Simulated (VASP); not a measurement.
# FeO (rocksalt type) (Fm-3m) in VASP: a series of runs

The runs below take FeO (rocksalt type) through single point, with PBE.

All numbers are computed with VASP 6.6.1; they aren't measurements. Logs are shortened: lines on timing, memory, paths and dates and some standing lists are left out, and cuts for length are marked.

## 1. The cell of the first run

Symmetry: Fm-3m, No. 225, cubic system. Conventional cell: a = 4.310 Å, b = 4.310 Å, c = 4.310 Å, α = 90.00°, β = 90.00°, γ = 90.00°. Within 2.9 Å of Fe (site symmetry m-3m) lie 6 O at 2.15 Å. Within 2.9 Å of O (site symmetry m-3m) lie 6 Fe at 2.15 Å.

## 2. Single point, PBE, collinear spin, ferromagnetic start

The input, INCAR:

```
PREC     = Accurate       # precision mode
ENCUT    = 520            # plane-wave cutoff, eV
EDIFF    = 1E-6           # SCF threshold, eV
ISMEAR   = -1             # smearing method
SIGMA    = 0.08           # smearing width, eV
LREAL    = F              # projectors in reciprocal space
LASPH    = T              # aspherical terms in the spheres
NELM     = 150            # most SCF steps
ALGO     = Normal         # electronic algorithm
ISIF     = 2              # what is computed and relaxed
LWAVE    = F              # write WAVECAR
LCHARG   = F              # write CHGCAR
ISPIN    = 2              # spin polarisation
MAGMOM   = 3 0            # initial moments
LORBIT   = 11             # projections on sites
LMAXMIX  = 4              # l up to which the mixer works
GGA      = PE             # functional
NBANDS   = 18             # bands
```

The input, KPOINTS:

```
Automatic mesh
0
Gamma
  16 16 16
```

The input, POSCAR:

```
FeO
1.0
    0.0000000000      2.1549565999      2.1549565999
    2.1549565999      0.0000000000      2.1549565999
    2.1549565999      2.1549565999      0.0000000000
Fe O
1 1
Direct
    0.0000000000      0.0000000000      0.0000000000
    0.5000000000      0.5000000000      0.5000000000
```

Potentials or basis: VASP PAW PBE potentials, release 64 (Fe, O).

The run is started by

```console
cat potpaw_PBE.64/Fe/POTCAR potpaw_PBE.64/O/POTCAR > POTCAR
mpirun -np 1 vasp_std > vasp.out
```

OUTCAR:

```text
PREC = Accurate
   ENCUT = 520
   EDIFF = 1E-6
   ISMEAR = -1
   LREAL = F
   LASPH = T
   NELM = 150
   ISIF = 2
   ISPIN = 2
   LORBIT = 11
   GGA = PE

 ion  position               nearest neighbor table
   1  0.000  0.000  0.000-   2 2.15   2 2.15   2 2.15   2 2.15   2 2.15   2 2.15
   2  0.500  0.500  0.500-   1 2.15   1 2.15   1 2.15   1 2.15   1 2.15   1 2.15

  LATTYP: Found a face centered cubic cell.
 ALAT       =     4.3099131998

  Lattice vectors:

 A1 = (   0.0000000000,   2.1549565999,   2.1549565999)
 A2 = (   2.1549565999,   0.0000000000,   2.1549565999)
 A3 = (   2.1549565999,   2.1549565999,   0.0000000000)

Analysis of symmetry for initial positions (statically):
=====================================================================
 Subroutine PRICEL returns:
 Original cell was already a primitive cell.

 Routine SETGRP: Setting up the symmetry group for a
 face centered cubic supercell.

 Subroutine GETGRP returns: Found 48 space group operations
 (whereof 48 operations were pure point group operations)
 out of a pool of 48 trial point group operations.

The static configuration has the point symmetry O_h .

Analysis of symmetry for dynamics (positions and initial velocities):
=====================================================================
 Subroutine PRICEL returns:
 Original cell was already a primitive cell.

 Routine SETGRP: Setting up the symmetry group for a
 face centered cubic supercell.

 Subroutine GETGRP returns: Found 48 space group operations
 (whereof 48 operations were pure point group operations)
 out of a pool of 48 trial point group operations.

The dynamic configuration has the point symmetry O_h .

Analysis of structural, dynamic, and magnetic symmetry:
=====================================================================
 Subroutine PRICEL returns:
 Original cell was already a primitive cell.

 Routine SETGRP: Setting up the symmetry group for a
 face centered cubic supercell.

 Subroutine GETGRP returns: Found 48 space group operations
 (whereof 48 operations were pure point group operations)
 out of a pool of 48 trial point group operations.

The overall configuration has the point symmetry O_h .

 Subroutine INISYM returns: Found 48 space group operations
 (whereof 48 operations are pure point group operations),
 and found     1 'primitive' translations

----------------------------------------------------------------------------------------

                                     Primitive cell

  volume of cell :      20.0145

  direct lattice vectors                    reciprocal lattice vectors
     0.000000000  2.154956600  2.154956600    -0.232023234  0.232023234  0.232023234
     2.154956600  0.000000000  2.154956600     0.232023234 -0.232023234  0.232023234
     2.154956600  2.154956600  0.000000000     0.232023234  0.232023234 -0.232023234

  length of vectors
     3.047568850  3.047568850  3.047568850     0.401876030  0.401876030  0.401876030

  position of ions in fractional coordinates (direct lattice)
     0.000000000  0.000000000  0.000000000
     0.500000000  0.500000000  0.500000000

  ion indices of the primitive-cell ions
   primitive index   ion index
                 1           1
                 2           2

----------------------------------------------------------------------------------------

 KPOINTS: Automatic mesh

Automatic generation of k-mesh.
 Grid dimensions read from file:
 generate k-points for:   16   16   16

 Generating k-lattice:

  Cartesian coordinates                     Fractional coordinates (reciprocal lattice)
    -0.014501452  0.014501452  0.014501452     0.062500000  0.000000000  0.000000000
     0.014501452 -0.014501452  0.014501452     0.000000000  0.062500000  0.000000000
     0.014501452  0.014501452 -0.014501452     0.000000000  0.000000000  0.062500000

  Length of vectors
     0.025117252  0.025117252  0.025117252

  Shift w.r.t. Gamma in fractional coordinates (k-lattice)
     0.000000000  0.000000000  0.000000000

 Subroutine IBZKPT returns following result:
 ===========================================

 Found    145 irreducible k-points:

 Following reciprocal coordinates:
            Coordinates               Weight
  0.000000  0.000000  0.000000      1.000000
  0.062500  0.000000  0.000000      8.000000
  0.125000  0.000000  0.000000      8.000000
  0.187500  0.000000  0.000000      8.000000
  0.250000  0.000000  0.000000      8.000000
  0.312500  0.000000  0.000000      8.000000
[... 16 lines left out ...]
 -0.125000  0.062500  0.000000     24.000000
 -0.062500  0.062500  0.000000     12.000000
 [... further k-points ...]
   k-points           NKPTS =    145   k-points in BZ     NKDIM =    145   number of bands    NBANDS=     18
   number of dos      NEDOS =    301   number of ions     NIONS =      2
   total plane-waves  NPLWV =  13824
   dimension x,y,z NGX =    24 NGY =   24 NGZ =   24
   dimension x,y,z NGXF=    48 NGYF=   48 NGZF=   48
   ions per type =               1   1
   NGX,Y,Z   is equivalent  to a cutoff of  13.09, 13.09, 13.09 a.u.
   NGXF,Y,Z  is equivalent  to a cutoff of  26.18, 26.18, 26.18 a.u.
 SYSTEM =  unknown system
   PREC   = accura    normal or accurate (medium, high low for compatibility)
   ISTART =      0    job   : 0-new  1-cont  2-samecut
   ICHARG =      2    charge: 1-file 2-atom 10-const
   ISPIN  =      2    spin polarized calculation?
   LNONCOLLINEAR =      F non collinear calculations
   LSORBIT =      F    spin-orbit coupling
   LASPH  =      T    aspherical Exc in radial PAW
   ENCUT  =  520.0 eV  38.22 Ry    6.18 a.u.   5.67  5.67  5.67*2*pi/ulx,y,z
   NELM   =    150;   NELMIN=  2; NELMDL= -5     # of ELM steps
   EDIFF  = 0.1E-05   stopping-criterion for ELM
   LREAL  =      F    real-space projection
   EDIFFG = 0.1E-04   stopping-criterion for IOM
   NSW    =      0    number of steps for IOM
   IBRION =     -1    ionic relax: 0-MD 1-quasi-New 2-CG
   NFREE  =      0    steps in history (QN), initial steepest desc. (CG)
   ISIF   =      2    stress and relaxation
   ISYM   =      2    0-nonsym 1-usesym 2-fastsym
   POTIM  = 0.5000    time-step for ionic-motion
   TEBEG  =    0.0;   TEEND  =   0.0 temperature during run
   PSTRESS=    0.0 pullay stress
   NELECT =      14.0000    total number of electrons
   NUPDOWN=      -1.0000    fix difference up-down
   EMIN   =  10.00;   EMAX   =-10.00  energy-range for DOS
   EFERMI =   0.00;   METHOD = LEGACY
   ISMEAR =    -1;   SIGMA  =   0.08  broadening in eV -4-tet -1-fermi 0-gaus
   EFERMI_NEDOS =   21; number of points for ismear=-14 and -15
   IALGO  =     38    algorithm
   IMIX   =      4    mixing-type and parameters
     AMIX     =   0.40;   BMIX     =  1.00
     AMIX_MAG =   1.60;   BMIX_MAG =  1.00
  volume/ion in A,a.u.               =      10.01        67.53
  Fermi-wavevector in a.u.,A,eV,Ry     =   1.453234  2.746215 28.734008  2.111890
  Thomas-Fermi vector in A             =   2.570524
   LORBIT       =     11    0 simple, 1 ext, 2 COOP (PROOUT), +10 PAW based schemes
   GGA     = PE    functional components
   LHFCALC =     F    Hartree Fock is set to
   AEXX    =    0.0000 exact exchange contribution
   IVDW    =     0    specifies the selected vdW correction
   LEPSILON=     F    determine dielectric tensor
   LRPA    =     F    only Hartree local field effects (RPA)
 spin polarized calculation
  energy-cutoff  :      520.00
  volume of cell :       20.01
 maximum number of plane-waves:       553
   NGX = 11   NGY = 11   NGZ = 11

 number of electron      13.9999998 magnetization       3.9986719

 Free energy of the ion-electron system (eV)
  ---------------------------------------------------
  ext. energy  EPLUGINS =         0.00000000
  ---------------------------------------------------
  free energy    TOTEN  =       -14.94535200 eV

  energy without entropy =      -14.91584355  energy(sigma->0) =      -14.93059778

 E-fermi :   6.1997     XC(G=0): -12.1667

 val. band max:        6.1995508804   @ k =  -0.1875   0.1875   0.0000
 cond. band min:       6.2010869407   @ k =  -0.3750   0.2500   0.0000
 fundamental gap:      0.0015360603
 Fermi energy:         6.1997131333

 spin component 1

 k-point     1 :       0.0000    0.0000    0.0000
  band No.  band energies     occupation
      1     -14.5192      1.00000
      2       2.3408      1.00000
      3       2.3408      1.00000
      4       2.3408      1.00000
      5       2.4090      1.00000
      6       2.4090      1.00000
[... 10 lines left out ...]
     17      26.8553      0.00000
     18      29.9740      0.00000
[... 463 lines left out ...]
 k-point    24 :      -0.0625    0.0625    0.0000
  band No.  band energies     occupation
      1     -14.4172      1.00000
      2       1.2640      1.00000
      3       1.4076      1.00000
      4       1.7622      1.00000
      5       2.3880      1.00000
      6       2.5161      1.00000
[... 10 lines left out ...]
     17      28.3070      0.00000
     18      30.8651      0.00000

 [... further k-points ...]

 spin component 2

 k-point     1 :       0.0000    0.0000    0.0000
  band No.  band energies     occupation
      1     -13.9865      1.00000
      2       2.9669      1.00000
      3       2.9669      1.00000
      4       2.9669      1.00000
      5       5.4772      0.99988
      6       5.4774      0.99988
[... 10 lines left out ...]
     17      28.4472      0.00000
     18      31.0542      0.00000
[... 463 lines left out ...]
 k-point    24 :      -0.0625    0.0625    0.0000
  band No.  band energies     occupation
      1     -13.8832      1.00000
      2       2.1707      1.00000
      3       2.6319      1.00000
      4       2.7449      1.00000
      5       5.5415      0.99973
      6       5.5919      0.99950
[... 10 lines left out ...]
     17      29.7333      0.00000
     18      32.0328      0.00000

 [... further k-points ...]

------------------------ aborting loop because EDIFF is reached ----------------------------------------

  FORCE on cell =-STRESS in cart. coord.  units (eV):
  Direction    XX          YY          ZZ          XY          YZ          ZX
  --------------------------------------------------------------------------------------
  -------------------------------------------------------------------------------------
  Total        0.0080229      0.0080229      0.0080229     -0.0000000      0.0000000      0.0000000
  in kB        0.6422356      0.6422356      0.6422356     -0.0000000      0.0000000      0.0000000
  external PRESSURE =       0.6422356 kB  Pullay stress =       0.0000000 kB

 VOLUME and BASIS-vectors are now :
 -----------------------------------------------------------------------------
  energy-cutoff  :      520.00
  volume of cell :       20.01
      direct lattice vectors                 reciprocal lattice vectors
     0.000000000  2.154956600  2.154956600    -0.232023234  0.232023234  0.232023234
     2.154956600  0.000000000  2.154956600     0.232023234 -0.232023234  0.232023234
     2.154956600  2.154956600  0.000000000     0.232023234  0.232023234 -0.232023234

 POSITION                                       TOTAL-FORCE (eV/Angst)
 -----------------------------------------------------------------------------------
      0.00000      0.00000      0.00000         0.000000     -0.000000     -0.000000
      2.15496      2.15496      2.15496        -0.000000      0.000000      0.000000
 -----------------------------------------------------------------------------------
    total drift:                                0.000000     -0.000000      0.000000

  FREE ENERGIE OF THE ION-ELECTRON SYSTEM (eV)
  ---------------------------------------------------
  free  energy   TOTEN  =       -14.9453519990 eV

  energy  without entropy=      -14.9158435529  energy(sigma->0) =      -14.93059778

 total charge

# of ion       s       p       d       tot
------------------------------------------
    1        0.287   0.359   6.087   6.733
    2        1.556   3.438   0.000   4.994
--------------------------------------------------
tot          1.844   3.797   6.087  11.727

 magnetization (x)

# of ion       s       p       d       tot
------------------------------------------
    1        0.027   0.021   3.569   3.617
    2        0.030   0.271   0.000   0.301
--------------------------------------------------
tot          0.057   0.293   3.569   3.918
```

It took 100 s on 1 thread of Intel Xeon Platinum 8375C at 2.90GHz (Ice Lake), shared host; peak memory 0.21 GiB.

What came out:

- Free energy: -14.9454 eV
- Pressure: 0.1 GPa
- Band gap on the k mesh: zero (filled and empty bands overlap)
- Net moment: 4.00 μB per cell
- Site moments: Fe +3.62; O +0.30 μB
- Valence electrons inside the program's atomic spheres: Fe 6.73; O 4.99

Caveat: a cell with one magnetic atom can't hold antiferromagnetic order, which such compounds often take; semilocal functionals often make such compounds metallic where correlation or magnetic order opens a gap, which also shifts bond lengths.

## 3. Single point, PBE, collinear spin, ferromagnetic start (10.31 Å³/atom)

This run uses another cell than the first one, of 10.31 Å³/atom.

The input, INCAR:

```
  PREC = Accurate
  ENCUT = 520
  EDIFF = 1E-6
  ISMEAR = -1
  SIGMA = 0.08
  LREAL = F
  LASPH = T
  NELM = 150
  ALGO = Normal
  ISIF = 2
  LWAVE = F
  LCHARG = T
  ISPIN = 2
  MAGMOM = 3 0
  LORBIT = 11
  LMAXMIX = 4
  GGA = PE
  LELF = T
  LVHAR = T
  NBANDS = 18
```

KPOINTS is that of step 2.

The input, POSCAR:

```
FeO
1.0
    0.0000000000      2.1762941916      2.1762941916
    2.1762941916      0.0000000000      2.1762941916
    2.1762941916      2.1762941916      0.0000000000
Fe O
1 1
Direct
    0.0000000000      0.0000000000      0.0000000000
    0.5000000000      0.5000000000      0.5000000000
```

Potentials or basis: VASP PAW PBE potentials, release 64 (Fe, O).

The run is started by

```console
cat potpaw_PBE.64/Fe/POTCAR potpaw_PBE.64/O/POTCAR > POTCAR
mpirun -np 1 vasp_std > vasp.out
```

It took 1.7 min on 1 thread of Intel Xeon Platinum 8375C at 2.90GHz (Ice Lake), shared host; peak memory 0.21 GiB.

It converged, with:

| Item | Value |
| --- | --- |
| Free energy | -14.9365 eV |
| Pressure | -5.1 GPa |
| Band gap on the k mesh | zero (filled and empty bands overlap) |
| Net moment | 4.00 μB per cell |
| Site moments | Fe +3.62; O +0.30 μB |
| Valence electrons inside the program's atomic spheres | Fe 6.69; O 4.98 |

Levels at points of the mesh, in eV from the Fermi level:
Spin up:
```tsv
k point	band 6	band 7	band 8	band 9	band 10	band 11	band 12	band 13
(0.00, 0.00, 0.00)	-3.69	-3.69	-3.66	-3.66	-0.06	15.37	16.80	16.80
(0.50, 0.00, 0.00)	-3.07	-2.51	-0.41	-0.41	4.02	8.20	12.35	12.35
(0.50, 0.50, 0.00)	-3.29	-2.86	-2.81	-2.81	5.08	8.56	10.63	14.38
```
Spin down:
| k point | band 1 | band 2 | band 3 | band 4 | band 5 | band 6 | band 7 | band 8 | band 9 | band 10 |
| --- | --- | --- | --- | --- | --- | --- | --- | --- | --- | --- |
| (0.00, 0.00, 0.00) | -19.96 | -3.14 | -3.14 | -3.14 | -0.68 | -0.68 | -0.68 | 0.22 | 0.22 | 0.74 |
| (0.50, 0.00, 0.00) | -18.84 | -7.75 | -4.97 | -4.97 | 0.38 | 0.38 | 0.58 | 2.69 | 2.69 | 4.50 |
| (0.50, 0.50, 0.00) | -18.82 | -6.67 | -4.28 | -4.28 | -1.99 | 0.71 | 0.71 | 0.73 | 1.08 | 6.42 |

Caveat: the cell stands under tension; a cell with one magnetic atom can't hold antiferromagnetic order, which such compounds often take; semilocal functionals often make such compounds metallic where correlation or magnetic order opens a gap, which also shifts bond lengths. With open d or f shells a metallic result of PBE can be an artefact of self-interaction; +U or a hybrid may open a gap.

## 4. Single point, PBE, collinear spin, ferromagnetic start (10.61 Å³/atom)

This run uses another cell than the first one, of 10.61 Å³/atom.

The input, INCAR:

```
SYSTEM = FeO
PREC = Accurate
ENCUT = 520
EDIFF = 1E-6
ISMEAR = -1
SIGMA = 0.08
LREAL = .FALSE.
LASPH = .TRUE.
NELM = 150
ALGO = Normal
ISIF = 2
LWAVE = .FALSE.
LCHARG = .FALSE.
ISPIN = 2
MAGMOM = 3 0
LORBIT = 11
LMAXMIX = 4
GGA = PE
NBANDS = 18
```

The input, KPOINTS:

```
Automatic mesh
0
G
  16 16 16
  0 0 0
```

The input, POSCAR:

```
FeO
1.0
    0.0000000000      2.1972213810      2.1972213810
    2.1972213810      0.0000000000      2.1972213810
    2.1972213810      2.1972213810      0.0000000000
Fe O
1 1
Direct
    0.0000000000      0.0000000000      0.0000000000
    0.5000000000      0.5000000000      0.5000000000
```

The run is started by

```console
cat potpaw_PBE.64/Fe/POTCAR potpaw_PBE.64/O/POTCAR > POTCAR
mpirun -np 1 vasp_std > vasp.out
```

Run time: 96 s. Hardware: 1 thread of Intel Xeon Platinum 8375C at 2.90GHz (Ice Lake), shared host; peak memory 0.21 GiB.

The run converged. Its results:

| Item | Value |
| --- | --- |
| Free energy | -14.9099 eV |
| Pressure | -9.4 GPa |
| Band gap on the k mesh | zero (filled and empty bands overlap) |
| Net moment | 4.00 μB per cell |
| Site moments | Fe +3.63; O +0.29 μB |
| Valence electrons inside the program's atomic spheres | Fe 6.64; O 4.96 |

Levels at points of the mesh, in eV from the Fermi level:
Spin up:
```csv
k point,band 5,band 6,band 7,band 8,band 9,band 10,band 11,band 12,band 13,band 14
"(0.00, 0.00, 0.00)",-3.65,-3.65,-3.58,-3.58,-3.58,-0.20,15.27,16.58,16.58,16.58
"(0.50, 0.00, 0.00)",-3.08,-3.08,-2.54,-0.50,-0.50,3.95,7.93,12.14,12.14,18.71
"(0.50, 0.50, 0.00)",-4.60,-3.31,-2.92,-2.84,-2.84,4.88,8.38,10.49,14.05,14.05
```
Spin down:
```tsv
k point	band 2	band 3	band 4	band 5	band 6	band 7	band 8	band 9
(0.00, 0.00, 0.00)	-3.05	-3.05	-3.05	-0.65	-0.65	-0.65	0.23	0.23
(0.50, 0.00, 0.00)	-7.53	-4.80	-4.80	0.37	0.37	0.55	2.59	2.59
(0.50, 0.50, 0.00)	-6.47	-4.16	-4.16	-1.89	0.68	0.68	0.72	1.02
```

Caveat: the cell stands under tension; a cell with one magnetic atom can't hold antiferromagnetic order, which such compounds often take; semilocal functionals often make such compounds metallic where correlation or magnetic order opens a gap, which also shifts bond lengths. With open d or f shells a metallic result of PBE can be an artefact of self-interaction; +U or a hybrid may open a gap.

## 5. Overview

```tsv
cell	gap on the mesh (eV)	pressure (GPa)	moment (μB)
a = 3.048 Å, angles 60.0°, 2 atoms	none	0.1	4.00
a = 3.078 Å, angles 60.0°, 2 atoms	none	-5.1	4.00
a = 3.107 Å, angles 60.0°, 2 atoms	none	-9.4	4.00
```

Alike in all rows: task single point; level PBE; potentials or basis VASP PAW PBE potentials, release 64 (Fe, O); spin collinear, ferromagnetic start; k mesh 16 × 16 × 16; cutoff (eV) 520; smearing fermi-dirac 0.08 eV.

Caveats: a cell with one magnetic atom can't hold antiferromagnetic order, which such compounds often take; semilocal functionals often make such compounds metallic where correlation or magnetic order opens a gap, which also shifts bond lengths; the cell stands under tension (at least some runs).

Absolute energies hang on the potentials; compare differences alone.
